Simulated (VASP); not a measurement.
# ZnCu (Pm-3m) in VASP: further runs, part 2 of 2

VASP 6.6.1. Earlier steps stand in the parts before.

**3. Relaxation of the atoms, r2SCAN**

This run uses another cell than the first one, of 12.19 Å³/atom.

Input file POSCAR:

```
ZnCu
1.0
    2.8997173800      0.0000000000      0.0000000000
    0.0000000000      2.8997173800      0.0000000000
    0.0000000000      0.0000000000      2.8997173800
Zn Cu
1 1
Direct
    0.5000000000      0.5000000000      0.5000000000
    0.0000000000      0.0000000000      0.0000000000
```

Input file INCAR.step1:

```
SYSTEM = ZnCu
PREC     = Accurate       ! precision mode
ENCUT    = 520            ! plane-wave cutoff, eV
ISMEAR   = -1             ! smearing method
SIGMA    = 0.1            ! smearing width, eV
LREAL    = .False.        ! projectors in reciprocal space
LASPH    = .True.         ! aspherical terms in the spheres
NELM     = 60             ! most SCF steps
GGA      = PE             ! functional
ALGO     = Normal         ! electronic algorithm
EDIFF    = 1E-4           ! SCF threshold, eV
LWAVE    = .True.         ! write WAVECAR
LCHARG   = .False.        ! write CHGCAR
```

Input file INCAR.step2:

```
SYSTEM = ZnCu
PREC     = Accurate       ! precision mode
ENCUT    = 520            ! plane-wave cutoff, eV
EDIFF    = 1E-6           ! SCF threshold, eV
ISMEAR   = -1             ! smearing method
SIGMA    = 0.1            ! smearing width, eV
LREAL    = .False.        ! projectors in reciprocal space
LASPH    = .True.         ! aspherical terms in the spheres
NELM     = 60             ! most SCF steps
ALGO     = Normal         ! electronic algorithm
ISIF     = 2              ! what is computed and relaxed
LWAVE    = .False.        ! write WAVECAR
LCHARG   = .False.        ! write CHGCAR
METAGGA  = R2SCAN         ! meta-GGA
LMIXTAU  = .True.       
IBRION   = 2              ! ionic algorithm
NSW      = 50             ! ionic steps
EDIFFG   = -0.01          ! ionic threshold
ISTART   = 1
```

Input file KPOINTS:

```
regular mesh
0
Gamma
  11 11 11
  0 0 0
```

Potentials or basis: VASP PAW PBE potentials, release 64 (Zn, Cu).

On the command line:

```sh
cat potpaw_PBE.64/Zn/POTCAR potpaw_PBE.64/Cu/POTCAR > POTCAR
cp INCAR.step1 INCAR
mpirun -np 1 vasp_std > vasp.out
cp INCAR.step2 INCAR
mpirun -np 1 vasp_std > vasp.out
```

OUTCAR:

```text
SYSTEM = ZnCu
   PREC = Accurate
   ENCUT = 520
   EDIFF = 1E-6
   ISMEAR = -1
   LREAL = .False.
   LASPH = .True.
   NELM = 60
   ISIF = 2
   METAGGA = R2SCAN
   IBRION = 2
   NSW = 50
   EDIFFG = -0.01
   ISTART = 1

 ion  position               nearest neighbor table
   1  0.500  0.500  0.500-   2 2.51   2 2.51   2 2.51   2 2.51   2 2.51   2 2.51   2 2.51   2 2.51

   2  0.000  0.000  0.000-   1 2.51   1 2.51   1 2.51   1 2.51   1 2.51   1 2.51   1 2.51   1 2.51

  LATTYP: Found a simple cubic cell.
 ALAT       =     2.8997173800

  Lattice vectors:

 A1 = (   2.8997173800,   0.0000000000,   0.0000000000)
 A2 = (   0.0000000000,   2.8997173800,   0.0000000000)
 A3 = (   0.0000000000,   0.0000000000,   2.8997173800)

Analysis of symmetry for initial positions (statically):
=====================================================================
 Subroutine PRICEL returns:
 Original cell was already a primitive cell.

 Routine SETGRP: Setting up the symmetry group for a
 simple cubic supercell.

 Subroutine GETGRP returns: Found 48 space group operations
 (whereof 48 operations were pure point group operations)
 out of a pool of 48 trial point group operations.

The static configuration has the point symmetry O_h .

Analysis of symmetry for dynamics (positions and initial velocities):
=====================================================================
 Subroutine PRICEL returns:
 Original cell was already a primitive cell.

 Routine SETGRP: Setting up the symmetry group for a
 simple cubic supercell.

 Subroutine GETGRP returns: Found 48 space group operations
 (whereof 48 operations were pure point group operations)
 out of a pool of 48 trial point group operations.

The dynamic configuration has the point symmetry O_h .

 Subroutine INISYM returns: Found 48 space group operations
 (whereof 48 operations are pure point group operations),
 and found     1 'primitive' translations

[... 120 lines left out ...]
   LHFCALC =     F    Hartree Fock is set to
   AEXX    =    0.0000 exact exchange contribution
   IVDW    =     0    specifies the selected vdW correction
   LEPSILON=     F    determine dielectric tensor
   LRPA    =     F    only Hartree local field effects (RPA)
 conjugate gradient relaxation of ions
 non-spin polarized calculation
  energy-cutoff  :      520.00
  volume of cell :       24.38
 maximum number of plane-waves:       691
 NGX is ok and might be reduce to    24

 number of electron      22.9999982 magnetization

 Free energy of the ion-electron system (eV)
  ---------------------------------------------------
  ext. energy  EPLUGINS =         0.00000000
  ---------------------------------------------------
  free energy    TOTEN  =       -19.94650148 eV

  energy without entropy =      -19.93312379  energy(sigma->0) =      -19.93981264

 E-fermi :   5.7820     XC(G=0): -13.8304

 val. band max:        5.7807656523   @ k =   0.4545   0.4545   0.2727
 cond. band min:       6.1198835316   @ k =   0.4545   0.3636   0.2727
 fundamental gap:      0.3391178793
 Fermi energy:         5.7820261773

 k-point     1 :       0.0000    0.0000    0.0000
  band No.  band energies     occupation
      1      -5.3194      2.00000
      2      -2.5154      2.00000
      3      -2.5154      2.00000
      4      -1.7024      2.00000
      5      -1.7024      2.00000
      6      -1.7024      2.00000
      7       1.9462      2.00000
      8       1.9462      2.00000
      9       2.8929      2.00000
     10       2.8929      2.00000
     11       2.8929      2.00000
     12      12.6225      0.00000
     13      12.6225      0.00000
     14      12.6225      0.00000
[... 401 lines left out ...]
      2      -2.3147      2.00000
      3      -2.1811      2.00000
      4      -1.8416      2.00000
      5      -1.7912      2.00000
      6      -1.6844      2.00000
      7       1.9240      2.00000
      8       1.9524      2.00000
      9       2.4924      2.00000
     10       2.4951      2.00000
     11       2.8124      2.00000
     12       6.7103      0.00019
     13      13.0752      0.00000
     14      13.3723      0.00000
     15      20.4944      0.00000

 [... further k-points ...]
[... 5 lines left out ...]
  --------------------------------------------------------------------------------------
  -------------------------------------------------------------------------------------
  Total        0.5043698      0.5043698      0.5043698      0.0000000     -0.0000000      0.0000000
  in kB       33.1430600     33.1430600     33.1430600      0.0000000     -0.0000000      0.0000000
  external PRESSURE =      33.1430600 kB  Pullay stress =       0.0000000 kB

 VOLUME and BASIS-vectors are now :
 -----------------------------------------------------------------------------
  energy-cutoff  :      520.00
  volume of cell :       24.38
      direct lattice vectors                 reciprocal lattice vectors
     2.899717380  0.000000000  0.000000000     0.344861195  0.000000000  0.000000000
     0.000000000  2.899717380  0.000000000     0.000000000  0.344861195  0.000000000
     0.000000000  0.000000000  2.899717380     0.000000000  0.000000000  0.344861195

 POSITION                                       TOTAL-FORCE (eV/Angst)
 -----------------------------------------------------------------------------------
      1.44986      1.44986      1.44986         0.000000      0.000000      0.000000
      0.00000      0.00000      0.00000         0.000000      0.000000      0.000000
 -----------------------------------------------------------------------------------
    total drift:                                0.000000      0.000000     -0.000000

  FREE ENERGIE OF THE ION-ELECTRON SYSTEM (eV)
  ---------------------------------------------------
  free  energy   TOTEN  =       -19.9465014756 eV

  energy  without entropy=      -19.9331237949  energy(sigma->0) =      -19.93981264

 reached required accuracy - stopping structural energy minimisation
```

OUTCAR.step1:

```text
SYSTEM = ZnCu
   PREC = Accurate
   ENCUT = 520
   ISMEAR = -1
   LREAL = .False.
   LASPH = .True.
[... 654 lines left out ...]
      1.44986      1.44986      1.44986         0.000000      0.000000      0.000000
      0.00000      0.00000      0.00000         0.000000      0.000000      0.000000
 -----------------------------------------------------------------------------------
    total drift:                                0.000000      0.000000     -0.000000

  FREE ENERGIE OF THE ION-ELECTRON SYSTEM (eV)
  ---------------------------------------------------
  free  energy   TOTEN  =        -4.9768472949 eV

  energy  without entropy=       -4.9629563096  energy(sigma->0) =       -4.96990180
```

OSZICAR.step1:

```text
N       E                     dE             d eps       ncg     rms          rms(c)
DAV:   1     0.109674327801E+03    0.10967E+03   -0.11746E+04  1744   0.260E+03
DAV:   2    -0.309913840531E+01   -0.11277E+03   -0.10994E+03  1694   0.329E+02
DAV:   3    -0.608227894990E+01   -0.29831E+01   -0.29532E+01  2065   0.716E+01
DAV:   4    -0.610190899322E+01   -0.19630E-01   -0.19628E-01  1897   0.513E+00
DAV:   5    -0.610219139217E+01   -0.28240E-03   -0.28240E-03  2269   0.647E-01    0.990E+00
DAV:   6    -0.585497970802E+01    0.24721E+00   -0.16710E+01  1839   0.111E+02    0.582E+00
DAV:   7    -0.498587448950E+01    0.86911E+00   -0.37423E+00  1834   0.107E+02    0.247E+00
DAV:   8    -0.498668219049E+01   -0.80770E-03   -0.17168E-01  2132   0.564E+00    0.135E+00
DAV:   9    -0.497683395488E+01    0.98482E-02   -0.18139E-02  2066   0.361E+00    0.641E-02
DAV:  10    -0.497684729494E+01   -0.13340E-04   -0.54394E-04  1964   0.270E-01
   1 F= -.49768473E+01 E0= -.49699018E+01  d E =-.138910E-01
```

It took 24 s on 1 thread of Intel Xeon 6975P-C (Granite Rapids), shared host; peak memory 0.16 GiB.

Results:

* Free energy: -19.9465 eV
* Pressure after relaxing: 3.3 GPa
* Band gap on the k mesh: zero (an odd number of electrons rules out a gap without spin polarisation)

Final structure:
```
CELL_PARAMETERS angstrom
2.89972 0.00000 0.00000
0.00000 2.89972 0.00000
0.00000 0.00000 2.89972
ATOMIC_POSITIONS crystal
Zn 0.50000 0.50000 0.50000
Cu 0.00000 0.00000 0.00000
```

Levels at points of the mesh, in eV from the Fermi level:
```
           k point  band 9  band 10  band 11  band 12  band 13  band 14
(0.00, 0.00, 0.00)   -2.89    -2.89    -2.89     6.84     6.84     6.84
```

Caveat: the relaxation stopped at its first step, so nothing moved; the PAW data sets were made with another functional, which shifts forces and pressure a little.

**4. Relaxation of the atoms, r2SCAN**

This run uses another cell than the first one, of 12.44 Å³/atom.

Input file POSCAR:

```
ZnCu
1.0
    2.9193106600      0.0000000000      0.0000000000
    0.0000000000      2.9193106600      0.0000000000
    0.0000000000      0.0000000000      2.9193106600
Zn Cu
1 1
Direct
    0.5000000000      0.5000000000      0.5000000000
    0.0000000000      0.0000000000      0.0000000000
```

Input file INCAR.step1:

```
ALGO = Normal
EDIFF = 1E-4
ENCUT = 520
GGA = PE
ISMEAR = -1
LASPH = True
LCHARG = False
LREAL = False
LWAVE = True
NELM = 100
PREC = Accurate
SIGMA = 0.1
```

Input file INCAR.step2:

```
ALGO = Normal
EDIFF = 1E-6
EDIFFG = -0.01
ENCUT = 520
IBRION = 2
ISIF = 2
ISMEAR = -1
ISTART = 1
LASPH = True
LCHARG = False
LMIXTAU = True
LREAL = False
LWAVE = False
METAGGA = R2SCAN
NELM = 100
NSW = 50
PREC = Accurate
SIGMA = 0.1
```

Input file KPOINTS:

```
k-points
0
Gamma
  11 11 11
```

On the command line:

```sh
cat potpaw_PBE.64/Zn/POTCAR potpaw_PBE.64/Cu/POTCAR > POTCAR
cp INCAR.step1 INCAR
mpirun -np 1 vasp_std > vasp.out
cp INCAR.step2 INCAR
mpirun -np 1 vasp_std > vasp.out
```

It took 24 s on 1 thread of Intel Xeon 6975P-C (Granite Rapids), shared host; peak memory 0.15 GiB.

Results (log left out):

```yaml
Free_energy: -19.9524 eV
Pressure_after_relaxing: 0.6 GPa
Band_gap_on_the_k_mesh: zero (an odd number of electrons rules out a gap without spin polarisation)
```

Final structure:
```
Zn Cu
1.0
     2.91931    0.00000    0.00000
     0.00000    2.91931    0.00000
     0.00000    0.00000    2.91931
Zn Cu
1 1
Direct
  0.50000 0.50000 0.50000
  0.00000 0.00000 0.00000
```

Levels at points of the mesh, in eV from the Fermi level:
```tsv
k point	band 7	band 8	band 9	band 10	band 11	band 12	band 13	band 14	band 15
(0.00, 0.00, 0.00)	-3.77	-3.77	-2.85	-2.85	-2.85	6.77	6.77	6.77	11.72
```

Caveat: the relaxation stopped at its first step, so nothing moved; the PAW data sets were made with another functional, which shifts forces and pressure a little.

**5. Relaxation of the atoms, r2SCAN**

This run uses another cell than the first one, of 12.69 Å³/atom.

Input file POSCAR:

```
ZnCu
1.0
    2.9386444100      0.0000000000      0.0000000000
    0.0000000000      2.9386444100      0.0000000000
    0.0000000000      0.0000000000      2.9386444100
Zn Cu
1 1
Direct
    0.5000000000      0.5000000000      0.5000000000
    0.0000000000      0.0000000000      0.0000000000
```

Input file INCAR.step1:

```
SYSTEM = ZnCu
PREC = Accurate
ENCUT = 520
ISMEAR = -1
SIGMA = 0.1
LREAL = .False.
LASPH = .True.
NELM = 100
GGA = PE
ALGO = Normal
EDIFF = 1E-4
LWAVE = .True.
LCHARG = .False.
```

Input file INCAR.step2:

```
SYSTEM = ZnCu
PREC = Accurate
ENCUT = 520
EDIFF = 1E-6
ISMEAR = -1
SIGMA = 0.1
LREAL = .False.
LASPH = .True.
NELM = 100
ALGO = Normal
ISIF = 2
LWAVE = .False.
LCHARG = .False.
METAGGA = R2SCAN
LMIXTAU = .True.
IBRION = 2
NSW = 50
EDIFFG = -0.01
ISTART = 1
```

Input file KPOINTS:

```
regular mesh
0
Gamma
  11 11 11
  0 0 0
```

On the command line:

```sh
cat potpaw_PBE.64/Zn/POTCAR potpaw_PBE.64/Cu/POTCAR > POTCAR
cp INCAR.step1 INCAR
mpirun -np 1 vasp_std > vasp.out
cp INCAR.step2 INCAR
mpirun -np 1 vasp_std > vasp.out
```

Run time: 26 s. Hardware: 1 thread of Intel Xeon 6975P-C (Granite Rapids), shared host; peak memory 0.16 GiB.

Results (log left out):

| Item | Value |
| --- | --- |
| Free energy | -19.9500 eV |
| Pressure after relaxing | -2.0 GPa |
| Band gap on the k mesh | zero (an odd number of electrons rules out a gap without spin polarisation) |

Final structure:
```yaml
crystal:
  lattice:
    - [2.93864, 0.00000, 0.00000]
    - [0.00000, 2.93864, 0.00000]
    - [0.00000, 0.00000, 2.93864]
  atoms:
    - { symbol: Zn, position: [0.50000, 0.50000, 0.50000] }
    - { symbol: Cu, position: [0.00000, 0.00000, 0.00000] }
```

Levels at points of the mesh, in eV from the Fermi level:
```tsv
k point	band 7	band 8	band 9	band 10	band 11	band 12	band 13	band 14	band 15
(0.00, 0.00, 0.00)	-3.70	-3.70	-2.80	-2.80	-2.80	6.70	6.70	6.70	11.60
```

Caveat: the relaxation stopped at its first step, so nothing moved; the PAW data sets were made with another functional, which shifts forces and pressure a little.

**6. The runs side by side**

| task | potentials or basis | cell | cutoff (eV) | gap on the mesh (eV) | pressure (GPa) |
| --- | --- | --- | --- | --- | --- |
| single point | VASP PAW PBE potentials, release 64 (Zn, Cu_sv_GW) | a = 2.860 Å, 2 atoms | 900 | none | 9.9 |
| relaxation of the atoms | VASP PAW PBE potentials, release 64 (Zn, Cu) | atoms relaxed from a = 2.900 Å, 2 atoms | 520 | none | 3.3 |
| relaxation of the atoms | VASP PAW PBE potentials, release 64 (Zn, Cu) | atoms relaxed from a = 2.919 Å, 2 atoms | 520 | none | 0.6 |
| relaxation of the atoms | VASP PAW PBE potentials, release 64 (Zn, Cu) | atoms relaxed from a = 2.939 Å, 2 atoms | 520 | none | -2.0 |

Alike in all rows: level r2SCAN; no spin polarisation; k mesh 11 × 11 × 11; smearing fermi-dirac 0.1 eV.

Caveats: the PAW data sets were made with another functional, which shifts forces and pressure a little; the relaxation stopped at its first step, so nothing moved (at least some runs); the cell stands under pressure (at least some runs).

Total energies depend on the potentials used, so only differences within one code and one set of settings carry meaning.

The gap in the log of VASP goes by the Fermi energy; the results here count the filled bands.